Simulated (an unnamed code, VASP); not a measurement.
## K3RuW in VASP and in the unnamed code

```
CELL_PARAMETERS angstrom
6.08751 0.00000 0.00000
0.00000 6.08751 0.00000
0.00000 0.00000 6.08751
ATOMIC_POSITIONS crystal
K 0.00000 0.50000 0.50000
K 0.50000 0.00000 0.50000
K 0.50000 0.50000 0.00000
Ru 0.00000 0.00000 0.00000
W 0.50000 0.50000 0.50000
```

Alike in both runs: functional PBE; k mesh 3 × 3 × 3; occupations gaussian, width 0.2 eV; no spin polarisation.

The unnamed code relaxed the structure, and its values are those at the end. VASP's run is a single point on that final structure, the one shown.

|  | VASP | unnamed code |
| --- | --- | --- |
| version | VASP 6.6.1 | unnamed code |
| potentials or method | VASP PAW PBE potentials, release 64 (K_sv, Ru_pv, W_sv) | scalar-relativistic, plane waves, PAW |
| plane-wave cutoff (eV) | 500 | 420 |
| valence electrons in the cell | 55 | 57 |

```tsv
	VASP	unnamed code	unnamed code less VASP
gap on the k mesh at the Fermi level (eV)	none	none	-
pressure (GPa)	0.3	0.3	-0.03
```

A gap of «none» marks a metal or a gap that the smearing closes. VASP's potentials hold 55 valence electrons a cell and the unnamed code's 57, so a difference there can come from the potentials and not from the codes.

Spin-orbit coupling is off throughout.

How long it took:

|  | VASP | unnamed code |
| --- | --- | --- |
| wall time | not given | 7 s |
| run on | 1 core | 1 thread |
| processor | Intel Xeon 6975P-C (Granite Rapids) | Intel Xeon 6975P-C (Granite Rapids) |
| launch command | `mpirun -np 1 vasp_std > vasp.out` | `dft run input.yaml --threads 1 --pin off --max-ram 2560MiB --backend cpu --events-out ev --progress --plain --runs-dir out` |

Each run was timed once on a host shared with other jobs, which can slow it. The unnamed code's time covers its whole relaxation, of 5 steps. The unnamed code was a development build.
